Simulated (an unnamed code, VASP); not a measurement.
## Si: VASP beside the unnamed code

```
Si
1.0
    -1.63566   -1.63566    1.30481
    -1.63566    1.63566    1.30481
    -3.27133    0.00000   -2.60962
Si
2
Direct
  0.53457 0.53457 0.50450
  0.96543 0.96543 0.99550
```

Change from the starting cell: mode 4 (76.0 1/cm) frozen in, largest displacement +0.150 Å.

Alike in both runs: task single point; functional LDA; k mesh 24 × 24 × 14; occupations gaussian, width 0.15 eV; no spin polarisation.

|  | VASP | unnamed code |
| --- | --- | --- |
| version | VASP 6.6.1 | unnamed code |
| potentials or method | VASP PAW LDA potentials, release 64 (Si) | scalar-relativistic, plane waves, PAW |
| plane-wave cutoff (eV) | 520 | 420 |
| valence electrons in the cell | 8 | 8 |

```tsv
	VASP	unnamed code	unnamed code less VASP
gap on the k mesh at the Fermi level (eV)	none	none	-
pressure (GPa)	0.8	0.8	-0.06
traceless stress, the component that is largest in VASP (GPa)	1.11	1.12	+0.018
rms of the force components (eV/Å)	0.058	0.059	+0.0010
```

LDA's correlation is that of Perdew and Zunger in VASP and of Perdew and Wang (1992) in the unnamed code. Atom by atom the forces differ by 0.001 eV/Å (rms over components). A gap of «none» marks a metal or a gap that the smearing closes.

Run times:

- unnamed code: 11 s of wall time on 2 threads of an Arm Neoverse V2, started by `dft run input.yaml --threads 2 --pin off --max-ram 5120MiB --backend cpu --events-out ev --progress --plain --runs-dir out`.

Each run was timed once on a shared host, so it is rough. A time includes anything else that the run computed. The unnamed code was a development build.
